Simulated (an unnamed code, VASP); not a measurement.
**Two plane-wave programs on MgAg2SnSe4**

Contents of POSCAR:

```
MgAg2SnSe4
1.0
   -2.9882110803      2.9882110803      5.7714141458
    2.9882110803     -2.9882110803      5.7714141458
    2.9882110803      2.9882110803     -5.7714141458
Ag Mg Sn Se
2 1 1 4
Direct
    0.0000000000      0.0000000000      0.0000000000
    0.7500000000      0.2500000000      0.5000000000
    0.2500000000      0.7500000000      0.5000000000
    0.5000000000      0.5000000000      0.0000000000
    0.1379516811      0.6216004539      1.0100537781
    0.3783995461      0.3884533241      0.5163512272
    0.6115466759      0.1278979031     -0.0100537781
    0.8721020969      0.8620483189      0.4836487728
```

Contents of INCAR.step1:

```
  PREC = Accurate
  ENCUT = 520
  ISMEAR = 0
  SIGMA = 0.01
  LREAL = F
  LASPH = T
  NELM = 100
  NBANDS = 41
  GGA = PE
  ALGO = Normal
  EDIFF = 1E-4
  LWAVE = T
  LCHARG = F
```

INCAR.step2

```
  PREC = Accurate
  ENCUT = 520
  EDIFF = 1E-6
  ISMEAR = 0
  SIGMA = 0.01
  LREAL = F
  LASPH = T
  NELM = 100
  ALGO = Normal
  ISIF = 2
  LWAVE = F
  LCHARG = F
  METAGGA = R2SCAN
  LMIXTAU = T
  NBANDS = 41
  ISTART = 1
```

The input KPOINTS:

```
Automatic mesh
0
Gamma
  6 6 6
```

Input for the unnamed code:

```yaml
crystal:
  lattice:
    - [-2.9882110803, 2.9882110803, 5.7714141458]
    - [2.9882110803, -2.9882110803, 5.7714141458]
    - [2.9882110803, 2.9882110803, -5.7714141458]
  atoms:
    - { symbol: Ag, position: [0.0, 0.0, 0.0] }
    - { symbol: Ag, position: [0.75, 0.25, 0.5] }
    - { symbol: Mg, position: [0.25, 0.75, 0.5] }
    - { symbol: Sn, position: [0.5, 0.5, 0.0] }
    - { symbol: Se, position: [0.1379516811, 0.6216004539, 1.0100537781] }
    - { symbol: Se, position: [0.3783995461, 0.3884533241, 0.5163512272] }
    - { symbol: Se, position: [0.6115466759, 0.1278979031, -0.0100537781] }
    - { symbol: Se, position: [0.8721020969, 0.8620483189, 0.4836487728] }
kpoints:
  mp_grid: { grid: [6, 6, 6] }
hamiltonian:
  xc: r2scan
scf:
  occupations: { method: fixed }
  n_extra_bands: 6
output:
  forces: true
  stress: true
  eigenvalues: true
```

Alike in both runs: task single point; functional r2SCAN; k mesh 6 × 6 × 6; no spin polarisation.

|  | VASP | unnamed code |
| --- | --- | --- |
| version | VASP 6.6.1 | unnamed code |
| potentials or method | VASP PAW PBE potentials, release 64 (Ag, Mg, Sn_d, Se) | plane waves, PAW |
| plane-wave cutoff (eV) | 520 | 500 |
| occupations | gaussian, width 0.01 eV | fixed |
| valence electrons in the cell | 62 | 126 |

The unnamed code gave:

| Property | Result |
| --- | --- |
| gap on the k mesh at the Fermi level (eV) | 0.93 |
| pressure (GPa) | 3.7 |
| traceless stress, the component that is largest in VASP (GPa) | -0.08 |
| rms of the force components (eV/Å) | 0.096 |

Which values does VASP return?

gap on the k mesh at the Fermi level (eV): 0.91; pressure (GPa): 3.6; traceless stress, the component that is largest in VASP (GPa): -0.07; rms of the force components (eV/Å): 0.103.

VASP's potentials were made for PBE, not for r2SCAN. Atom by atom the forces differ by 0.009 eV/Å (rms over components). VASP's potentials hold 62 valence electrons a cell and the unnamed code's 126, so a difference there can come from the potentials and not from the codes.

How long it took:

|  | unnamed code | VASP |
| --- | --- | --- |
| wall time | 54 s | not given |
| run on | 2 threads | 1 core |
| processor | Arm Neoverse V2 | Intel Xeon 8259CL |
| launch command | `dft run input.yaml --threads 2 --pin off --max-ram 3686MiB --backend cpu --events-out ev --progress --plain --runs-dir out` | `mpirun -np 1 vasp_std > vasp.out` |

Each run was timed once on a shared host, so it is rough. A run may also have computed things that aren't shown. The unnamed code was a development build.
